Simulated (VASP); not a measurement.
Input of a VASP 6.6.1 run:

INCAR

```
PREC = Accurate
ENCUT = 400
EDIFF = 1E-6
ISMEAR = 0
SIGMA = 0.05
LREAL = False
LASPH = True
NELM = 120
ALGO = Normal
ISIF = 2
LWAVE = False
LCHARG = False
GGA = PE
NBANDS = 48
GGA_COMPAT = False
```

Contents of KPOINTS:

```
Automatic mesh
0
Gamma
  2 2 2
```

POSCAR

```
Si
1.0
    0.0000000000      5.4300000000      5.4300000000
    5.4300000000      0.0000000000      5.4300000000
    5.4300000000      5.4300000000      0.0000000000
Si
17
Direct
   -0.0045557090      0.0088437385     -0.0023693370
    0.1232996317      0.1351086556      0.1233036832
    0.0015980663      0.0065665746      0.4957116943
    0.1233076427      0.1350744936      0.6178890424
    0.0020513812      0.5075701657     -0.0064368324
    0.1234759669      0.6283639963      0.1238551565
    0.0020029466      0.5075139963      0.4963578269
    0.1265381215      0.6329955801      0.6199460405
    0.5030301105      0.0087827808     -0.0025936464
    0.6269991713      0.1286089319      0.1221253223
    0.5029402394      0.0086680479      0.4906240331
    0.6291808471      0.1349850829      0.6177123389
    0.5043897790      0.4972857274     -0.0010682320
    0.6295577348      0.6283953039      0.1235387661
    0.5001057090      0.5074421731      0.4960143646
    0.6295312155      0.6283872007      0.6181061694
    0.3770759669      0.8775442910      0.8726803867
```

Potentials or basis: VASP PAW PBE potentials, release 64 (Si).

Launch:

```sh
$ cat potpaw_PBE.64/Si/POTCAR > POTCAR
$ mpirun -np 1 vasp_std > vasp.out
```

Question: What does it give for the pressure?

Answer: 5.3 GPa.

Question: What does it give for the largest force?

Answer: 0.044 eV/Å.

Question: Predict the band gap on the k mesh.

Answer: Zero (bands 34 and 35 overlap by 0.26 eV).

Forces in eV/Å, atoms in the order of the input:
```
Si  -0.005  0.007 -0.009
Si  -0.002 -0.003  0.004
Si  -0.002  0.000 -0.004
Si   0.003  0.002  0.002
Si   0.007  0.003 -0.001
Si  -0.006  0.004  0.000
Si  -0.003 -0.007  0.001
Si  -0.003  0.006 -0.013
Si  -0.009  0.009 -0.004
Si   0.007 -0.008  0.001
Si  -0.008  0.010 -0.003
Si   0.004 -0.002 -0.008
Si   0.003 -0.002  0.006
Si  -0.005 -0.003 -0.004
Si  -0.002  0.001  0.003
Si   0.003  0.005 -0.006
Si   0.018 -0.021  0.034
```

Caveat: the k points lie up to 0.50 Å⁻¹ apart.

The PBE single point behind this (17 atoms in its input) needed 90 s of wall time on one MPI rank of Intel Xeon (Emerald Rapids). The host was shared with other jobs.
